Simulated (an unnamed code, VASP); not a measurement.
**One calculation of TiCo2, two programs**

```
Ti Co
1.0
     0.00000    3.27632    3.01421
     3.27632    0.00000    3.01421
     3.27632    3.27632    0.00000
Ti Co
2 4
Direct
  0.50000 0.50000 0.50000
  0.75000 0.75000 0.75000
  0.12500 0.12500 0.12500
  0.62500 0.12500 0.12500
  0.12500 0.12500 0.62500
  0.12500 0.62500 0.12500
```

Change from the starting cell: strain +0.000 along x and y, -0.080 along z, atoms carried along.

Alike in both runs: task single point; functional PBEsol; k mesh 12 × 12 × 12; occupations gaussian, width 0.15 eV; no spin polarisation.

|  | VASP | unnamed code |
| --- | --- | --- |
| version | VASP 6.6.1 | unnamed code |
| potentials or method | VASP PAW PBE potentials, release 64 (Ti_sv, Co) | scalar-relativistic, plane waves, PAW |
| plane-wave cutoff (eV) | 520 | 420 |
| valence electrons in the cell | 60 | 92 |

```tsv
	VASP	unnamed code	unnamed code less VASP
gap on the k mesh at the Fermi level (eV)	none	none	-
pressure (GPa)	23.0	24.1	+1.15
traceless stress, the component that is largest in VASP (GPa)	11.81	12.25	+0.442
```

VASP's potentials were made for PBE, not for PBEsol. A gap of «none» marks a metal or a gap that the smearing closes. VASP's potentials hold 60 valence electrons a cell and the unnamed code's 92, so a difference there can come from the potentials and not from the codes.

Run times:

|  | VASP | unnamed code |
| --- | --- | --- |
| wall time | not given | 19 s |
| run on | 1 core | 2 threads |
| processor | AMD EPYC 9R45 (Zen 5) | Arm Neoverse V1 |
| launch command | `mpirun -np 1 vasp_std > vasp.out` | `dft run input.yaml --threads 2 --pin off --max-ram 5120MiB --backend cpu --events-out ev --progress --plain --runs-dir out` |

Each run was timed once on a host shared with other jobs, which can slow it. A time includes anything else that the run computed. The unnamed code was a development build.
